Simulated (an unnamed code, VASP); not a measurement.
## Hf3Ta2O: VASP beside the unnamed code

```xyz
6
Lattice="4.0956 0.0000 0.0000 -2.0478 3.5469 0.0000 0.0000 0.0000 7.5505" Properties=species:S:1:pos:R:3 pbc="T T T"
Hf    0.0000    0.0000    5.8000
Hf    0.0000    0.0000    1.7505
Hf    0.0000    0.0000    3.7752
Ta    0.0000    2.3646    3.7752
Ta    2.0478    1.1823    3.7752
O     0.0000    0.0000    0.0000
```

Alike in both runs: task relaxation of cell and atoms; functional PBE; k mesh 6 × 6 × 2; occupations gaussian, width 0.1 eV; no spin polarisation.

```csv
,VASP,unnamed code
version,VASP 6.6.1,unnamed code
potentials or method,"VASP PAW PBE potentials, release 64 (Hf_pv, Ta_pv, O), cutoff 600 eV","scalar-relativistic, plane waves, PAW"
valence electrons in the cell,58,110
```

|  | VASP | unnamed code | unnamed code less VASP |
| --- | --- | --- | --- |
| gap on the k mesh at the Fermi level, each at its own relaxed structure (eV) | none | none | - |
| relaxed volume (Å³/atom) | 30.03 | 30.21 | +0.175 |
| relaxed cell length with the largest relative difference (Å) | 9.120 | 9.149 | +0.0293 |

A gap of «none» marks a metal or a gap that the smearing closes. VASP's potentials hold 58 valence electrons a cell and the unnamed code's 110, so a difference there can come from the potentials and not from the codes.

The k mesh is coarse, so the values compare programs but aren't converged. Neither program's run includes spin-orbit coupling. Noted on VASP's run: the volume moved by over 15 %.

How long it took:

|  | VASP | unnamed code |
| --- | --- | --- |
| wall time | not given | 101 s |
| run on | 1 core | 1 thread |
| processor | Intel Xeon 6975P-C (Granite Rapids) | Arm Neoverse V2 |
| launch command | `mpirun -np 1 vasp_std > vasp.out` | `dft run input.yaml --threads 1 --pin off --max-ram 2560MiB --backend cpu --events-out ev --progress --plain --runs-dir out` |

Each run was timed once on a host shared with other jobs, which can slow it. The unnamed code's time covers its whole relaxation, of 11 steps. The unnamed code was a development build.
